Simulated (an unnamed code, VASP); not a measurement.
One calculation of SiRu, two programs

```xyz
4
Lattice="4.1526 0.0000 0.0000 0.0000 4.1526 0.0000 0.0000 0.0000 2.8757" Properties=species:S:1:pos:R:3 pbc="T T T"
Si    2.0763    2.0763    1.8520
Si    0.0000    0.0000    1.3514
Ru    0.0000    2.0763    2.7118
Ru    2.0763    0.0000    2.7118
```

Alike in both runs: task single point; functional PBE; k mesh 4 × 4 × 6; occupations gaussian, width 0.1 eV; no spin polarisation.

|  | VASP | unnamed code |
| --- | --- | --- |
| version | VASP 6.6.1 | unnamed code |
| potentials or method | VASP PAW PBE potentials, release 64 (Si, Ru_pv) | scalar-relativistic, plane waves, PAW |
| plane-wave cutoff (eV) | 500 | 420 |
| valence electrons in the cell | 36 | 40 |

```tsv
	VASP	unnamed code	unnamed code less VASP
gap on the k mesh at the Fermi level (eV)	none	none	-
pressure (GPa)	20.8	20.7	-0.14
traceless stress, the component that is largest in VASP (GPa)	-1.89	-1.80	+0.093
rms of the force components (eV/Å)	1.320	1.311	-0.0099
```

Atom by atom the forces differ by 0.010 eV/Å (rms over components). A gap of «none» marks a metal or a gap that the smearing closes. VASP's potentials hold 36 valence electrons a cell and the unnamed code's 40, so a difference there can come from the potentials and not from the codes.

The k mesh is coarse, so the values compare programs but aren't converged.

Cost of the runs:

|  | VASP | unnamed code |
| --- | --- | --- |
| wall time | not given | 1 s |
| run on | 1 core | 1 thread |
| processor | Intel Xeon 8259CL | AMD EPYC 9R45 (Zen 5) |
| launch command | `mpirun -np 1 vasp_std > vasp.out` | `dft run input.yaml --threads 1 --pin off --max-ram 2560MiB --backend cpu --events-out ev --progress --plain --runs-dir out` |

Each run was timed once on a shared host, so it is rough. A time includes anything else that the run computed. The unnamed code was a development build. These times show the scale of the cost.
